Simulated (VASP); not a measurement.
# Dy3GaS2 (P-4m2) in VASP: single point with PBE

Aim: the single point of Dy3GaS2 with PBE.

Program: VASP 6.6.1. These are calculated values, not measurements. Logs are shortened: lines on timing, memory, paths and dates and some standing lists are left out, and cuts for length are marked.

## Step 1: The cell of the first run

Symmetry: P-4m2, No. 115, tetragonal system. Conventional cell: a = 5.462 Å, b = 5.462 Å, c = 5.379 Å, α = 90.00°, β = 90.00°, γ = 90.00°. Dy (site symmetry 2mm) has 2 Ga at 2.77 Å and 4 S at 2.77 to 3.54 Å and 2 Dy at 3.54 Å within 3.6 Å. Within 3.6 Å of Dy (site symmetry -4m2) lie 2 S at 2.69 Å and 4 Dy at 3.54 Å. Ga (site symmetry -4m2) has 2 S at 2.69 Å and 4 Dy at 2.77 Å within 3.5 Å. Within 3.6 Å of S (site symmetry -4m2) lie 2 Ga at 2.69 Å and 4 Dy at 3.54 Å. S (site symmetry -4m2) has 6 Dy at 2.69 to 2.77 Å within 3.5 Å.

The cell was built from a structure type or drawn by symmetry, and may not be a known phase.

## Step 2: Single point, PBE

File INCAR:

```
SYSTEM = Dy3GaS2
PREC = Accurate ; ENCUT = 500
EDIFF = 1E-6 ; ISMEAR = 0
SIGMA = 0.2 ; LREAL = .False.
LASPH = .True. ; NELM = 200
ALGO = Normal ; ISIF = 2
LWAVE = .False. ; LCHARG = .True.
GGA = PE ; LELF = .True.
LVHAR = .True. ; NBANDS = 35
GGA_COMPAT = .False. ; LMAXMIX = 6
```

File KPOINTS:

```
regular mesh
0
Gamma
  3 3 3
  0 0 0
```

File POSCAR:

```
Dy3GaS2
1.0
    5.4617056766      0.0000000000      0.0000000000
    0.0000000000      5.4617056766      0.0000000000
    0.0000000000      0.0000000000      5.3786080993
Dy Ga S
3 1 2
Direct
    0.0000000000      0.5000000000      0.5805860872
    0.5000000000      0.0000000000      0.4194139128
    0.5000000000      0.5000000000      0.0000000000
    0.0000000000      0.0000000000      0.5000000000
    0.0000000000      0.0000000000      0.0000000000
    0.5000000000      0.5000000000      0.5000000000
```

Potentials or basis: VASP PAW PBE potentials, release 64 (Dy_3, Ga_d, S), 4f in core.

Command:

```sh
$ cat potpaw_PBE.64/Dy_3/POTCAR potpaw_PBE.64/Ga_d/POTCAR potpaw_PBE.64/S/POTCAR > POTCAR
$ mpirun -np 1 vasp_std > vasp.out
```

OUTCAR:

```text
SYSTEM = Dy3GaS2
   PREC = Accurate
   ENCUT = 500
   EDIFF = 1E-6
   ISMEAR = 0
   LREAL = .False.
   LASPH = .True.
   NELM = 200
   ISIF = 2
   GGA = PE

 ion  position               nearest neighbor table
   1  0.000  0.500  0.581-   4 2.77   6 2.77   4 2.77   6 2.77   3 3.54   3 3.54
   2  0.500  0.000  0.419-   4 2.77   6 2.77   6 2.77   4 2.77   3 3.54   3 3.54
   3  0.500  0.500  0.000-   6 2.69   6 2.69   1 3.54   2 3.54   2 3.54   1 3.54
   4  0.000  0.000  0.500-   5 2.69   5 2.69   1 2.77   2 2.77   1 2.77   2 2.77
   5  0.000  0.000  0.000-   4 2.69   4 2.69
   6  0.500  0.500  0.500-   3 2.69   3 2.69   1 2.77   2 2.77   2 2.77   1 2.77

  LATTYP: Found a simple tetragonal cell.
 ALAT       =     5.4617056766
 C/A-ratio  =     0.9847854165

  Lattice vectors:

 A1 = (   5.4617056766,   0.0000000000,   0.0000000000)
 A2 = (   0.0000000000,   5.4617056766,   0.0000000000)
 A3 = (   0.0000000000,   0.0000000000,   5.3786080993)

Analysis of symmetry for initial positions (statically):
=====================================================================
 Subroutine PRICEL returns:
 Original cell was already a primitive cell.

 Routine SETGRP: Setting up the symmetry group for a
 simple tetragonal supercell.

 Subroutine GETGRP returns: Found  8 space group operations
 (whereof  8 operations were pure point group operations)
 out of a pool of 16 trial point group operations.

The static configuration has the point symmetry D_2d.

Analysis of symmetry for dynamics (positions and initial velocities):
=====================================================================
 Subroutine PRICEL returns:
 Original cell was already a primitive cell.

 Routine SETGRP: Setting up the symmetry group for a
 simple tetragonal supercell.

 Subroutine GETGRP returns: Found  8 space group operations
 (whereof  8 operations were pure point group operations)
 out of a pool of 16 trial point group operations.

The dynamic configuration has the point symmetry D_2d.

 Subroutine INISYM returns: Found  8 space group operations
 (whereof  8 operations are pure point group operations),
 and found     1 'primitive' translations

----------------------------------------------------------------------------------------

                                     Primitive cell

  volume of cell :     160.4451

  direct lattice vectors                    reciprocal lattice vectors
     5.461705677  0.000000000  0.000000000     0.183092986  0.000000000  0.000000000
     0.000000000  5.461705677  0.000000000     0.000000000  0.183092986  0.000000000
     0.000000000  0.000000000  5.378608099     0.000000000  0.000000000  0.185921707

  length of vectors
     5.461705677  5.461705677  5.378608099     0.183092986  0.183092986  0.185921707

  position of ions in fractional coordinates (direct lattice)
     0.000000000  0.500000000  0.580586087
     0.500000000  0.000000000  0.419413913
     0.500000000  0.500000000  0.000000000
     0.000000000  0.000000000  0.500000000
     0.000000000  0.000000000  0.000000000
     0.500000000  0.500000000  0.500000000

  ion indices of the primitive-cell ions
   primitive index   ion index
                 1           1
                 2           2
                 3           3
                 4           4
                 5           5
                 6           6

----------------------------------------------------------------------------------------

 KPOINTS: regular mesh

Automatic generation of k-mesh.
 Grid dimensions read from file:
 generate k-points for:    3    3    3

 Generating k-lattice:

  Cartesian coordinates                     Fractional coordinates (reciprocal lattice)
     0.061030995  0.000000000  0.000000000     0.333333333  0.000000000  0.000000000
     0.000000000  0.061030995  0.000000000     0.000000000  0.333333333  0.000000000
     0.000000000  0.000000000  0.061973902     0.000000000  0.000000000  0.333333333

  Length of vectors
     0.061030995  0.061030995  0.061973902

  Shift w.r.t. Gamma in fractional coordinates (k-lattice)
     0.000000000  0.000000000  0.000000000

 Subroutine IBZKPT returns following result:
 ===========================================

 Found      6 irreducible k-points:

 Following reciprocal coordinates:
            Coordinates               Weight
  0.000000  0.000000  0.000000      1.000000
  0.333333  0.000000  0.000000      4.000000
  0.333333  0.333333  0.000000      4.000000
  0.000000  0.000000  0.333333      2.000000
  0.333333  0.000000  0.333333      8.000000
  0.333333  0.333333  0.333333      8.000000
   k-points           NKPTS =      6   k-points in BZ     NKDIM =      6   number of bands    NBANDS=     35
   number of dos      NEDOS =    301   number of ions     NIONS =      6
   total plane-waves  NPLWV =  64000
   dimension x,y,z NGX =    40 NGY =   40 NGZ =   40
   dimension x,y,z NGXF=    80 NGYF=   80 NGZF=   80
   ions per type =               3   1   2
   NGX,Y,Z   is equivalent  to a cutoff of  12.18, 12.18, 12.36 a.u.
   NGXF,Y,Z  is equivalent  to a cutoff of  24.35, 24.35, 24.73 a.u.
 SYSTEM =  Dy3GaS2
   PREC   = accura    normal or accurate (medium, high low for compatibility)
   ISTART =      0    job   : 0-new  1-cont  2-samecut
   ICHARG =      2    charge: 1-file 2-atom 10-const
   ISPIN  =      1    spin polarized calculation?
   LNONCOLLINEAR =      F non collinear calculations
   LSORBIT =      F    spin-orbit coupling
   LASPH  =      T    aspherical Exc in radial PAW
   ENCUT  =  500.0 eV  36.75 Ry    6.06 a.u.   9.96  9.96  9.81*2*pi/ulx,y,z
   NELM   =    200;   NELMIN=  2; NELMDL= -5     # of ELM steps
   EDIFF  = 0.1E-05   stopping-criterion for ELM
   LREAL  =      F    real-space projection
   EDIFFG = 0.1E-04   stopping-criterion for IOM
   NSW    =      0    number of steps for IOM
   IBRION =     -1    ionic relax: 0-MD 1-quasi-New 2-CG
   NFREE  =      0    steps in history (QN), initial steepest desc. (CG)
   ISIF   =      2    stress and relaxation
   ISYM   =      2    0-nonsym 1-usesym 2-fastsym
   POTIM  = 0.5000    time-step for ionic-motion
   TEBEG  =    0.0;   TEEND  =   0.0 temperature during run
   PSTRESS=    0.0 pullay stress
   NELECT =      52.0000    total number of electrons
   NUPDOWN=      -1.0000    fix difference up-down
   EMIN   =  10.00;   EMAX   =-10.00  energy-range for DOS
   EFERMI =   0.00;   METHOD = LEGACY
   ISMEAR =     0;   SIGMA  =   0.20  broadening in eV -4-tet -1-fermi 0-gaus
   EFERMI_NEDOS =   21; number of points for ismear=-14 and -15
   IALGO  =     38    algorithm
   IMIX   =      4    mixing-type and parameters
     AMIX     =   0.40;   BMIX     =  1.00
     AMIX_MAG =   1.60;   BMIX_MAG =  1.00
  volume/ion in A,a.u.               =      26.74       180.46
  Fermi-wavevector in a.u.,A,eV,Ry     =   1.124520  2.125034 17.205177  1.264545
  Thomas-Fermi vector in A             =   2.261192
   LORBIT       =      0    0 simple, 1 ext, 2 COOP (PROOUT), +10 PAW based schemes
   GGA     = PE    functional components
   LHFCALC =     F    Hartree Fock is set to
   AEXX    =    0.0000 exact exchange contribution
   IVDW    =     0    specifies the selected vdW correction
   LEPSILON=     F    determine dielectric tensor
   LRPA    =     F    only Hartree local field effects (RPA)
 non-spin polarized calculation
 Gauss-broadening in eV      SIGMA  =   0.20
  energy-cutoff  :      500.00
  volume of cell :      160.45
 maximum number of plane-waves:      4100
 NGX is ok and might be reduce to    40
   NGX = 19   NGY = 19   NGZ = 19

 number of electron      52.0000019 magnetization

 Free energy of the ion-electron system (eV)
  ---------------------------------------------------
  ext. energy  EPLUGINS =         0.00000000
  ---------------------------------------------------
  free energy    TOTEN  =       -27.63607205 eV

  energy without entropy =      -27.49925080  energy(sigma->0) =      -27.56766142

 E-fermi :   3.8617     XC(G=0):  -9.6106

 val. band max:        3.8494012549   @ k =   0.3333   0.0000   0.3333
 cond. band min:       3.9197707530   @ k =   0.3333   0.3333   0.0000
 fundamental gap:      0.0703694981
 Fermi energy:         3.8616646828

 k-point     1 :       0.0000    0.0000    0.0000
  band No.  band energies     occupation
      1     -20.5518      2.00000
      2     -20.5518      2.00000
      3     -20.5022      2.00000
      4     -19.7745      2.00000
      5     -19.7620      2.00000
      6     -19.6592      2.00000
[... 27 lines left out ...]
     34       7.5381      0.00000
     35       7.5451      0.00000

 k-point     2 :       0.3333    0.0000    0.0000
  band No.  band energies     occupation
      1     -20.5511      2.00000
      2     -20.5476      2.00000
      3     -20.5020      2.00000
      4     -19.7740      2.00000
      5     -19.7678      2.00000
      6     -19.6700      2.00000
[... 27 lines left out ...]
     34       6.7849      0.00000
     35       6.9049      0.00000

 k-point     3 :       0.3333    0.3333    0.0000
  band No.  band energies     occupation
      1     -20.5475      2.00000
      2     -20.5466      2.00000
      3     -20.5002      2.00000
      4     -19.7763      2.00000
      5     -19.7684      2.00000
      6     -19.7579      2.00000
[... 27 lines left out ...]
     34       6.3501      0.00000
     35       7.0402      0.00000

 k-point     4 :       0.0000    0.0000    0.3333
  band No.  band energies     occupation
      1     -20.5458      2.00000
      2     -20.5458      2.00000
      3     -20.5163      2.00000
      4     -19.7831      2.00000
      5     -19.7722      2.00000
      6     -19.6669      2.00000
[... 27 lines left out ...]
     34       6.7263      0.00000
     35       6.7753      0.00000

 k-point     5 :       0.3333    0.0000    0.3333
  band No.  band energies     occupation
      1     -20.5521      2.00000
      2     -20.5455      2.00000
      3     -20.5313      2.00000
      4     -19.7846      2.00000
      5     -19.7694      2.00000
      6     -19.6530      2.00000
[... 27 lines left out ...]
     34       6.7091      0.00000
     35       6.8651      0.00000

 k-point     6 :       0.3333    0.3333    0.3333
  band No.  band energies     occupation
      1     -20.5600      2.00000
      2     -20.5498      2.00000
      3     -20.5422      2.00000
      4     -19.7731      2.00000
      5     -19.7694      2.00000
      6     -19.7126      2.00000
[... 27 lines left out ...]
     34       6.8335      0.00000
     35       7.1606      0.00000

------------------------ aborting loop because EDIFF is reached ----------------------------------------

  FORCE on cell =-STRESS in cart. coord.  units (eV):
  Direction    XX          YY          ZZ          XY          YZ          ZX
  --------------------------------------------------------------------------------------
  -------------------------------------------------------------------------------------
  Total       -0.5084964     -0.5084964     -0.4147699      0.0000000      0.0000000     -0.0000000
  in kB       -5.0777577     -5.0777577     -4.1418208      0.0000000      0.0000000     -0.0000000
  external PRESSURE =      -4.7657787 kB  Pullay stress =       0.0000000 kB

 VOLUME and BASIS-vectors are now :
 -----------------------------------------------------------------------------
  energy-cutoff  :      500.00
  volume of cell :      160.45
      direct lattice vectors                 reciprocal lattice vectors
     5.461705677  0.000000000  0.000000000     0.183092986  0.000000000  0.000000000
     0.000000000  5.461705677  0.000000000     0.000000000  0.183092986  0.000000000
     0.000000000  0.000000000  5.378608099     0.000000000  0.000000000  0.185921707

 POSITION                                       TOTAL-FORCE (eV/Angst)
 -----------------------------------------------------------------------------------
      0.00000      2.73085      3.12275        -0.000000      0.000000     -0.027651
      2.73085      0.00000      2.25586        -0.000000      0.000000      0.027651
      2.73085      2.73085      0.00000         0.000000     -0.000000      0.000000
      0.00000      0.00000      2.68930        -0.000000      0.000000      0.000000
      0.00000      0.00000      0.00000        -0.000000      0.000000      0.000000
      2.73085      2.73085      2.68930        -0.000000      0.000000      0.000000
 -----------------------------------------------------------------------------------
    total drift:                               -0.000000     -0.000000     -0.000000

  FREE ENERGIE OF THE ION-ELECTRON SYSTEM (eV)
  ---------------------------------------------------
  free  energy   TOTEN  =       -27.6360720495 eV

  energy  without entropy=      -27.4992507957  energy(sigma->0) =      -27.56766142
```

Run time: 35 s. Hardware: 1 thread of Intel Xeon Platinum 8488C (Sapphire Rapids), shared host; peak memory 0.25 GiB.

Results:

| Quantity | Value |
| --- | --- |
| Free energy | -27.6361 eV |
| Pressure | -0.5 GPa |
| Largest force | 0.028 eV/Å |
| Band gap on the k mesh | zero (bands 26 and 27 overlap by 0.60 eV) |

Forces in eV/Å, atoms in the order of the input:
```
Dy   0.000  0.000 -0.028
Dy   0.000  0.000  0.028
Dy   0.000  0.000  0.000
Ga   0.000  0.000  0.000
S    0.000  0.000  0.000
S    0.000  0.000  0.000
```

Levels at points of the mesh, in eV from the Fermi level:
```tsv
k point	band 22	band 23	band 24	band 25	band 26	band 27	band 28	band 29	band 30	band 31
(0.00, 0.00, 0.00)	-2.71	-2.71	-1.66	-0.87	-0.61	-0.61	-0.57	1.38	1.38	2.32
```

Caveat: the k points lie up to 0.39 Å⁻¹ apart, too coarse for converged energies and pressures of a metal; spin-orbit coupling is left out, which moves the levels of the heavy elements; the 4f electrons are frozen in the core, so they carry no moment and show no levels; the run has no spin polarisation. With open d or f shells a metallic result of PBE can be an artefact of self-interaction; +U or a hybrid may open a gap.
